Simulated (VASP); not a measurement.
# PmSe (P-6m2) in VASP: single point with PBE

Aim: the single point of PmSe with PBE.

Program: VASP 6.6.1. These are calculated values, not measurements. Logs are shortened: lines on timing, memory, paths and dates and some standing lists are left out, and cuts for length are marked.

## 1. The cell of the first run

The structure is hexagonal, space group P-6m2 (No. 187). Conventional cell: a = 3.928 Å, b = 3.928 Å, c = 3.834 Å, α = 90.00°, β = 90.00°, γ = 120.00°. Pm (site symmetry -6m2) has 6 Se at 2.97 Å and 8 Pm at 3.83 to 3.93 Å within 4.0 Å. Se (site symmetry -6m2) has 6 Pm at 2.97 Å and 8 Se at 3.83 to 3.93 Å within 4.0 Å.

## 2. Single point, PBE, collinear spin, ferromagnetic start

INCAR

```
PREC     = Accurate       # precision mode
ENCUT    = 600            # plane-wave cutoff, eV
EDIFF    = 1E-6           # SCF threshold, eV
ISMEAR   = -1             # smearing method
SIGMA    = 0.05           # smearing width, eV
LREAL    = False          # projectors in reciprocal space
LASPH    = True           # aspherical terms in the spheres
NELM     = 200            # most SCF steps
ALGO     = Normal         # electronic algorithm
ISIF     = 2              # what is computed and relaxed
LWAVE    = False          # write WAVECAR
LCHARG   = False          # write CHGCAR
ISPIN    = 2              # spin polarisation
MAGMOM   = 5.5 0          # initial moments
LORBIT   = 11             # projections on sites
LMAXMIX  = 6              # l up to which the mixer works
GGA      = PE             # functional
NBANDS   = 22             # bands
GGA_COMPAT= False
```

KPOINTS

```
regular mesh
0
Gamma
  8 8 7
```

POSCAR

```
PmSe
1.0
    3.9282436900      0.0000000000      0.0000000000
   -1.9641218500      3.4019588300      0.0000000000
    0.0000000000      0.0000000000      3.8337712200
Pm Se
1 1
Direct
    0.0000000000      0.0000000000      0.0000000000
    0.6666666667      0.3333333333      0.5000000000
```

Potentials or basis: VASP PAW PBE potentials, release 64 (Pm, Se).

The run is started by

```sh
$ cat potpaw_PBE.64/Pm/POTCAR potpaw_PBE.64/Se/POTCAR > POTCAR
$ mpirun -np 1 vasp_std > vasp.out
```

OUTCAR:

```text
PREC = Accurate
   ENCUT = 600
   EDIFF = 1E-6
   ISMEAR = -1
   LREAL = False
   LASPH = True
   NELM = 200
   ISIF = 2
   ISPIN = 2
   LORBIT = 11
   GGA = PE

 ion  position               nearest neighbor table
   1  0.000  0.000  0.000-   2 2.97   2 2.97   2 2.97   2 2.97   2 2.97   2 2.97
   2  0.667  0.333  0.500-   1 2.97   1 2.97   1 2.97   1 2.97   1 2.97   1 2.97

  LATTYP: Found a hexagonal cell.
 ALAT       =     3.9282436900
 C/A-ratio  =     0.9759504559

  Lattice vectors:

 A1 = (   3.9282436900,   0.0000000000,   0.0000000000)
 A2 = (  -1.9641218500,   3.4019588300,   0.0000000000)
 A3 = (   0.0000000000,   0.0000000000,   3.8337712200)

Analysis of symmetry for initial positions (statically):
=====================================================================
 Subroutine PRICEL returns:
 Original cell was already a primitive cell.

 Routine SETGRP: Setting up the symmetry group for a
 hexagonal supercell.

 Subroutine GETGRP returns: Found 12 space group operations
 (whereof 12 operations were pure point group operations)
 out of a pool of 24 trial point group operations.

The static configuration has the point symmetry D_3h.

Analysis of symmetry for dynamics (positions and initial velocities):
=====================================================================
 Subroutine PRICEL returns:
 Original cell was already a primitive cell.

 Routine SETGRP: Setting up the symmetry group for a
 hexagonal supercell.

 Subroutine GETGRP returns: Found 12 space group operations
 (whereof 12 operations were pure point group operations)
 out of a pool of 24 trial point group operations.

The dynamic configuration has the point symmetry D_3h.

Analysis of structural, dynamic, and magnetic symmetry:
=====================================================================
 Subroutine PRICEL returns:
 Original cell was already a primitive cell.

 Routine SETGRP: Setting up the symmetry group for a
 hexagonal supercell.

 Subroutine GETGRP returns: Found 12 space group operations
 (whereof 12 operations were pure point group operations)
 out of a pool of 24 trial point group operations.

The overall configuration has the point symmetry D_3h.

 Subroutine INISYM returns: Found 12 space group operations
 (whereof 12 operations are pure point group operations),
 and found     1 'primitive' translations

----------------------------------------------------------------------------------------

                                     Primitive cell

  volume of cell :      51.2335

  direct lattice vectors                    reciprocal lattice vectors
     3.928243690  0.000000000  0.000000000     0.254566692  0.146974148  0.000000000
    -1.964121850  3.401958830  0.000000000     0.000000000  0.293948296  0.000000000
     0.000000000  0.000000000  3.833771220     0.000000000  0.000000000  0.260839769

  length of vectors
     3.928243690  3.928243694  3.833771220     0.293948296  0.293948296  0.260839769

  position of ions in fractional coordinates (direct lattice)
     0.000000000  0.000000000  0.000000000
     0.666666667  0.333333333  0.500000000

  ion indices of the primitive-cell ions
   primitive index   ion index
                 1           1
                 2           2

----------------------------------------------------------------------------------------

 KPOINTS: regular mesh

Automatic generation of k-mesh.
 Grid dimensions read from file:
 generate k-points for:    8    8    7

 Generating k-lattice:

  Cartesian coordinates                     Fractional coordinates (reciprocal lattice)
     0.031820836  0.018371769  0.000000000     0.125000000  0.000000000  0.000000000
     0.000000000  0.036743537  0.000000000     0.000000000  0.125000000  0.000000000
     0.000000000  0.000000000  0.037262824     0.000000000  0.000000000  0.142857143

  Length of vectors
     0.036743537  0.036743537  0.037262824

  Shift w.r.t. Gamma in fractional coordinates (k-lattice)
     0.000000000  0.000000000  0.000000000

 Subroutine IBZKPT returns following result:
 ===========================================

 Found     40 irreducible k-points:

 Following reciprocal coordinates:
            Coordinates               Weight
  0.000000  0.000000  0.000000      1.000000
  0.125000  0.000000  0.000000      6.000000
  0.250000  0.000000  0.000000      6.000000
  0.375000 -0.000000  0.000000      6.000000
  0.500000  0.000000  0.000000      3.000000
  0.125000  0.125000  0.000000      6.000000
[... 16 lines left out ...]
  0.250000  0.000000  0.285714     12.000000
  0.375000 -0.000000  0.285714     12.000000
 [... further k-points ...]
   k-points           NKPTS =     40   k-points in BZ     NKDIM =     40   number of bands    NBANDS=     22
   number of dos      NEDOS =    301   number of ions     NIONS =      2
   total plane-waves  NPLWV =  32768
   dimension x,y,z NGX =    32 NGY =   32 NGZ =   32
   dimension x,y,z NGXF=    64 NGYF=   64 NGZF=   64
   ions per type =               1   1
   NGX,Y,Z   is equivalent  to a cutoff of  13.54, 13.54, 13.88 a.u.
   NGXF,Y,Z  is equivalent  to a cutoff of  27.09, 27.09, 27.75 a.u.
 SYSTEM =  unknown system
   PREC   = accura    normal or accurate (medium, high low for compatibility)
   ISTART =      0    job   : 0-new  1-cont  2-samecut
   ICHARG =      2    charge: 1-file 2-atom 10-const
   ISPIN  =      2    spin polarized calculation?
   LNONCOLLINEAR =      F non collinear calculations
   LSORBIT =      F    spin-orbit coupling
   LASPH  =      T    aspherical Exc in radial PAW
   ENCUT  =  600.0 eV  44.10 Ry    6.64 a.u.   7.85  7.85  7.66*2*pi/ulx,y,z
   NELM   =    200;   NELMIN=  2; NELMDL= -5     # of ELM steps
   EDIFF  = 0.1E-05   stopping-criterion for ELM
   LREAL  =      F    real-space projection
   EDIFFG = 0.1E-04   stopping-criterion for IOM
   NSW    =      0    number of steps for IOM
   IBRION =     -1    ionic relax: 0-MD 1-quasi-New 2-CG
   NFREE  =      0    steps in history (QN), initial steepest desc. (CG)
   ISIF   =      2    stress and relaxation
   ISYM   =      2    0-nonsym 1-usesym 2-fastsym
   POTIM  = 0.5000    time-step for ionic-motion
   TEBEG  =    0.0;   TEEND  =   0.0 temperature during run
   PSTRESS=    0.0 pullay stress
   NELECT =      21.0000    total number of electrons
   NUPDOWN=      -1.0000    fix difference up-down
   EMIN   =  10.00;   EMAX   =-10.00  energy-range for DOS
   EFERMI =   0.00;   METHOD = LEGACY
   ISMEAR =    -1;   SIGMA  =   0.05  broadening in eV -4-tet -1-fermi 0-gaus
   EFERMI_NEDOS =   21; number of points for ismear=-14 and -15
   IALGO  =     38    algorithm
   IMIX   =      4    mixing-type and parameters
     AMIX     =   0.40;   BMIX     =  1.00
     AMIX_MAG =   1.60;   BMIX_MAG =  1.00
  volume/ion in A,a.u.               =      25.62       172.87
  Fermi-wavevector in a.u.,A,eV,Ry     =   1.216083  2.298064 20.121097  1.478859
  Thomas-Fermi vector in A             =   2.351449
   LORBIT       =     11    0 simple, 1 ext, 2 COOP (PROOUT), +10 PAW based schemes
   GGA     = PE    functional components
   LHFCALC =     F    Hartree Fock is set to
   AEXX    =    0.0000 exact exchange contribution
   IVDW    =     0    specifies the selected vdW correction
   LEPSILON=     F    determine dielectric tensor
   LRPA    =     F    only Hartree local field effects (RPA)
 spin polarized calculation
  energy-cutoff  :      600.00
  volume of cell :       51.23
 maximum number of plane-waves:      1730
 NGX is ok and might be reduce to    32

 number of electron      20.9999998 magnetization       4.9661302

 Free energy of the ion-electron system (eV)
  ---------------------------------------------------
  ext. energy  EPLUGINS =         0.00000000
  ---------------------------------------------------
  free energy    TOTEN  =       -14.81483351 eV

  energy without entropy =      -14.74018408  energy(sigma->0) =      -14.77750879

 E-fermi :   6.5746     XC(G=0): -10.1586

 val. band max:        6.5726910264   @ k =   0.5000   0.0000   0.1429
 cond. band min:       6.5802340934   @ k =   0.2500   0.2500   0.2857
 fundamental gap:      0.0075430670
 Fermi energy:         6.5746045320

 spin component 1

 k-point     1 :       0.0000    0.0000    0.0000
  band No.  band energies     occupation
      1     -32.1909      1.00000
      2     -12.5153      1.00000
      3     -12.5153      1.00000
      4     -12.5138      1.00000
      5      -7.3235      1.00000
      6       3.8125      1.00000
[... 14 lines left out ...]
     21      10.3899      0.00000
     22      14.1554      0.00000
[... 552 lines left out ...]
  band No.  band energies     occupation
      1     -32.1460      1.00000
      2     -12.9647      1.00000
      3     -12.7353      1.00000
      4     -12.5816      1.00000
      5      -6.4714      1.00000
      6       1.7980      1.00000
[... 14 lines left out ...]
     21      13.2540      0.00000
     22      14.5369      0.00000

 [... further k-points ...]

 spin component 2

 k-point     1 :       0.0000    0.0000    0.0000
  band No.  band energies     occupation
      1     -30.0621      1.00000
      2     -10.9550      1.00000
      3     -10.9298      1.00000
      4     -10.9298      1.00000
      5      -7.3015      1.00000
      6       4.0216      1.00000
[... 14 lines left out ...]
     21      11.3075      0.00000
     22      14.8291      0.00000
[... 552 lines left out ...]
  band No.  band energies     occupation
      1     -30.0087      1.00000
      2     -11.4812      1.00000
      3     -11.2143      1.00000
      4     -11.0014      1.00000
      5      -6.4114      1.00000
      6       2.0443      1.00000
[... 14 lines left out ...]
     21      14.0717      0.00000
     22      15.2976      0.00000

 [... further k-points ...]

------------------------ aborting loop because EDIFF is reached ----------------------------------------

  FORCE on cell =-STRESS in cart. coord.  units (eV):
  Direction    XX          YY          ZZ          XY          YZ          ZX
  --------------------------------------------------------------------------------------
  -------------------------------------------------------------------------------------
  Total        1.9364992      1.9364992      1.8376392     -0.0000000      0.0000000      0.0000000
  in kB       60.5583773     60.5583774     57.4668185     -0.0000001      0.0000000      0.0000000
  external PRESSURE =      59.5278577 kB  Pullay stress =       0.0000000 kB

 VOLUME and BASIS-vectors are now :
 -----------------------------------------------------------------------------
  energy-cutoff  :      600.00
  volume of cell :       51.23
      direct lattice vectors                 reciprocal lattice vectors
     3.928243690  0.000000000  0.000000000     0.254566692  0.146974148  0.000000000
    -1.964121850  3.401958830  0.000000000     0.000000000  0.293948296  0.000000000
     0.000000000  0.000000000  3.833771220     0.000000000  0.000000000  0.260839769

 POSITION                                       TOTAL-FORCE (eV/Angst)
 -----------------------------------------------------------------------------------
      0.00000      0.00000      0.00000        -0.000000      0.000000      0.000000
      1.96412      1.13399      1.91689         0.000000     -0.000000      0.000000
 -----------------------------------------------------------------------------------
    total drift:                               -0.000000     -0.000000      0.000000

  FREE ENERGIE OF THE ION-ELECTRON SYSTEM (eV)
  ---------------------------------------------------
  free  energy   TOTEN  =       -14.8148335075 eV

  energy  without entropy=      -14.7401840819  energy(sigma->0) =      -14.77750879

 total charge

# of ion       s       p       d       f       tot
--------------------------------------------------
    1        2.007   5.554   0.454   4.425  12.441
    2        1.437   2.487   0.024   0.000   3.948
--------------------------------------------------
tot          3.444   8.042   0.479   4.425  16.389

 magnetization (x)

# of ion       s       p       d       f       tot
--------------------------------------------------
    1       -0.012   0.013   0.151   4.370   4.523
    2       -0.006  -0.072   0.014   0.000  -0.064
--------------------------------------------------
tot         -0.017  -0.058   0.165   4.370   4.460
```

Wall time 1.9 min (1 thread of Intel Xeon (Emerald Rapids), shared host); peak memory 0.27 GiB.

Results:

```yaml
Free_energy: -14.8148 eV
Pressure: 6.0 GPa
Band_gap_on_the_k_mesh: zero (filled and empty bands overlap)
Net_moment: 4.97 μB per cell
Site_moments: Pm +4.52; Se -0.06 μB
Valence_electrons_inside_the_program's_atomic_spheres: Pm 12.44; Se 3.95
```

Levels at points of the mesh, in eV from the Fermi level:
Spin up:
```
           k point  band 9  band 10  band 11  band 12  band 13  band 14  band 15  band 16  band 17  band 18
(0.00, 0.00, 0.00)   -1.27    -0.52    -0.52    -0.45    -0.31    -0.13    -0.13     0.63     1.67     3.67
(0.50, 0.00, 0.00)   -0.93    -0.65    -0.61    -0.16    -0.04    -0.02     0.14     0.35     3.03     3.88
```
Spin down:
| k point | band 4 | band 5 | band 6 | band 7 | band 8 | band 9 | band 10 | band 11 | band 12 | band 13 |
| --- | --- | --- | --- | --- | --- | --- | --- | --- | --- | --- |
| (0.00, 0.00, 0.00) | -17.50 | -13.88 | -2.55 | -2.55 | -2.07 | -0.32 | 1.57 | 2.87 | 2.89 | 2.89 |
| (0.50, 0.00, 0.00) | -17.42 | -12.80 | -4.95 | -3.06 | -2.29 | -0.01 | 2.58 | 2.66 | 2.96 | 2.98 |

Caveat: the magnetic or orbital state may not be the lowest; the cell stands under pressure; spin-orbit coupling is left out, which moves the levels of the heavy elements; semilocal functionals describe open f shells poorly, which spoils levels, moments and volumes. With open d or f shells a metallic result of PBE can be an artefact of self-interaction; +U or a hybrid may open a gap.
